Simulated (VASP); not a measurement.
Set up this calculation in VASP 6.6.1, as the native input.

```
Task                   : single point
Functional             : LDA
Potentials or basis    : VASP PAW LDA potentials, release 64 (K_sv, Br)
Cutoff                 : 500 eV
k mesh                 : 2 × 2 × 2
Occupations            : gaussian, width 0.01 eV
Spin                   : no spin polarisation
Dipole correction      : no
Further INCAR settings : ALGO = Normal; EDIFF = 1e-06; NBANDS = 15
```

The structure of KBr lies in POSCAR:

```
KBr
1.0
    0.0000000000      3.6882992926      3.6882992926
    3.6882992926      0.0000000000      3.6882992926
    3.6882992926      3.6882992926      0.0000000000
K Br
1 1
Direct
    0.0000000000      0.0000000000      0.0000000000
    0.2500000000      0.2500000000      0.2500000000
```

One way to write it, as run:

INCAR

```
SYSTEM = KBr
PREC     = Accurate       ! precision mode
ENCUT    = 500            ! plane-wave cutoff, eV
EDIFF    = 1E-6           ! SCF threshold, eV
ISMEAR   = 0              ! smearing method
SIGMA    = 0.01           ! smearing width, eV
LREAL    = .FALSE.        ! projectors in reciprocal space
LASPH    = .TRUE.         ! aspherical terms in the spheres
NELM     = 120            ! most SCF steps
ALGO     = Normal         ! electronic algorithm
ISIF     = 2              ! what is computed and relaxed
LWAVE    = .FALSE.        ! write WAVECAR
LCHARG   = .FALSE.        ! write CHGCAR
NBANDS   = 15             ! bands
GGA_COMPAT= .FALSE.
```

KPOINTS

```
Automatic mesh
0
G
  2 2 2
  0 0 0
```

Potentials or basis: VASP PAW LDA potentials, release 64 (K_sv, Br).

Command:

```console
$ cat potpaw_LDA.64/K_sv/POTCAR potpaw_LDA.64/Br/POTCAR > POTCAR
$ mpirun -np 1 vasp_std > vasp.out
```

It gave:

```
Pressure               : -0.9 GPa
Band gap on the k mesh : 3.97 eV (least direct gap 3.99 eV)
```

Caveat: the k points lie up to 0.74 Å⁻¹ apart; the structure was generated, so it needn't be the stable form of KBr.

Run time: 6.2 s on 1 thread of Intel(R) Xeon(R) Platinum 8375C CPU @ 2.90GHz (Ice Lake) (shared host), peak memory 0.18 GiB.
